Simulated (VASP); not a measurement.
A run of VASP 6.6.1:

INCAR

```
PREC     = Accurate       # precision mode
ENCUT    = 520            # plane-wave cutoff, eV
EDIFF    = 1E-6           # SCF threshold, eV
ISMEAR   = -1             # smearing method
SIGMA    = 0.01           # smearing width, eV
LREAL    = Auto         
LASPH    = True           # aspherical terms in the spheres
NELM     = 120            # most SCF steps
ALGO     = Normal         # electronic algorithm
ISIF     = 2              # what is computed and relaxed
LWAVE    = False          # write WAVECAR
LCHARG   = False          # write CHGCAR
GGA      = PE             # functional
NELECT   = 834.0        
NBANDS   = 470            # bands
GGA_COMPAT= False
```

KPOINTS

```
Automatic mesh
0
Gamma
  1 1 1
```

POSCAR

```
Sn32HO64
1.0
    0.0000000000      9.6549200600      6.4759066800
    9.6549200600      0.0000000000      6.4759066800
    9.6549200600      9.6549200600      0.0000000000
Sn O H
32 64 1
Direct
    0.1227488751      0.1231004057      0.1264119657
    0.3729698039      0.3733187452      0.3734253972
   -0.0012026458     -0.0000376439      0.0004957523
    0.2473902101      0.2495408235      0.2527320042
    0.1248980896      0.1235387826      0.6267304019
    0.3694391211      0.3692810669      0.8869491167
   -0.0014592037      0.0002544303      0.5011456817
    0.2490375767      0.2499737833      0.7505984575
    0.1237284933      0.6250262741      0.1253272197
    0.3727051436      0.8756883863      0.3754868616
   -0.0004290093      0.4989125668      0.0002873199
    0.2495125078      0.7493321821      0.2498538225
    0.1231114422      0.6260871240      0.6250498015
    0.3737729661      0.8750280744      0.8753112236
   -0.0006674563      0.5001074822      0.5000026109
    0.2489787528      0.7498103465      0.7504546904
    0.6234105104      0.1244558872      0.1266723443
    0.8732220206      0.3757166068      0.3749568276
    0.4986673617     -0.0004574338      0.0006901649
    0.7488025956      0.2499611790      0.2502483483
    0.6231265102      0.1255118256      0.6251548764
    0.8742988689      0.3753647535      0.8756963558
    0.4999848017     -0.0008681282      0.5000267924
    0.7529457811      0.2458901070      0.7537669529
    0.6255005833      0.6258786289      0.1209313866
    0.8756858919      0.8759174836      0.3735578020
    0.4989395155      0.4998603931      0.0002302311
    0.7488233778      0.7497405268      0.2508503575
    0.6295194739      0.6292463489      0.6269083292
    0.8752382349      0.8740014561      0.8763254130
    0.4957267220      0.5030821428      0.4883798206
    0.7492786343      0.7513648246      0.7509009539
    0.0248572572      0.2217807934      0.3789597579
    0.2768737730      0.4711791622      0.1247389774
    0.2197353863      0.0281409466      0.3763766440
    0.4698751427      0.2780320214      0.1240857565
   -0.0006942181     -0.0005911618      0.1531638388
    0.2481774318      0.2477165269      0.4048674366
   -0.0015379471      0.0002571998      0.3476396216
    0.2444922837      0.2466361647      0.1032968206
    0.0276592535      0.2220565130      0.8757977348
    0.2778431868      0.4730308205      0.6260390769
    0.2208267197      0.0283819363      0.8751018778
    0.4707219889      0.2807656777      0.6216710019
   -0.0003715559     -0.0007790166      0.6547549129
    0.2507627688      0.2492974019      0.9042024645
   -0.0012652962      0.0001229079      0.8478321191
    0.2493917726      0.2507908520      0.5963032667
    0.0275968004      0.7217368821      0.3754180331
    0.2770598050      0.9712861640      0.1258495900
    0.2208559675      0.5273813434      0.3742411399
    0.4714506861      0.7779924266      0.1237199590
   -0.0001046199      0.4991581363      0.1530076985
    0.2503673306      0.7484690207      0.4033016755
   -0.0030052751      0.5008149502      0.3475206082
    0.2490563638      0.7497301104      0.0967933149
    0.0281567509      0.7202258678      0.8762635805
    0.2786572520      0.9706058087      0.6258490459
    0.2245718441      0.5268639379      0.8713763289
    0.4719460027      0.7741125646      0.6240646255
   -0.0004774335      0.4996322484      0.6534386140
    0.2498150584      0.7489667832      0.9032425465
   -0.0006134779      0.5004892729      0.8467333783
    0.2490955939      0.7496989101      0.5973070640
    0.5270073736      0.2213113159      0.3752527120
    0.7774063326      0.4717717979      0.1248403919
    0.7212689924      0.0278590047      0.3747903157
    0.9708852103      0.2775770359      0.1251839373
    0.4990650312     -0.0006928094      0.1538943886
    0.7489363879      0.2498442183      0.4039338514
    0.4983658668     -0.0007104559      0.3479108448
    0.7482812870      0.2505484244      0.0973051031
    0.5278926356      0.2226441217      0.8761536865
    0.7761641276      0.4708555407      0.6278712156
    0.7209239267      0.0268495109      0.8754862874
    0.9720057663      0.2778772848      0.6243695433
    0.4997680813     -0.0011886299      0.6532902486
    0.7501048718      0.2486802126      0.9050054658
    0.4979861398      0.0017471269      0.8465961995
    0.7375319888      0.2612083143      0.5995447472
    0.5257618473      0.7209608742      0.3781409241
    0.7767318378      0.9711128362      0.1267599514
    0.7179729642      0.5280806618      0.3745621303
    0.9704268505      0.7779653916      0.1254398096
    0.4994637010      0.4994305573      0.1517652021
    0.7496080234      0.7478974966      0.4054953778
    0.4977343993      0.5010841940      0.3410172372
    0.7479750427      0.7494812178      0.0976817778
    0.5276330078      0.7218924100      0.8739996226
    0.7770336533      0.9739072667      0.6269405812
    0.7207668270      0.5289083768      0.8730810665
    0.9706665135      0.7790515661      0.6253772553
    0.5177565005      0.4806451627      0.6497436890
    0.7510841021      0.7505893284      0.9020009469
    0.4978624690      0.5008542080      0.8454678661
    0.7521257062      0.7542269147      0.5956986071
    0.5899424711      0.4078305542      0.6421465494
```

Potentials or basis: VASP PAW PBE potentials, release 64 (Sn_d, O, H).

Command:

```bash
$ cat potpaw_PBE.64/Sn_d/POTCAR potpaw_PBE.64/O/POTCAR potpaw_PBE.64/H/POTCAR > POTCAR
$ mpirun -np 1 vasp_gam > vasp.out
```

Hardware: 1 thread of Intel Xeon 8259CL (shared host).

Question: Estimate the wall time of this run.

Answer: Run time: 61 min on 1 thread of Intel Xeon 8259CL, with other jobs on the host, peak memory 1.6 GiB. Counts: scf iterations 17, k points 1.
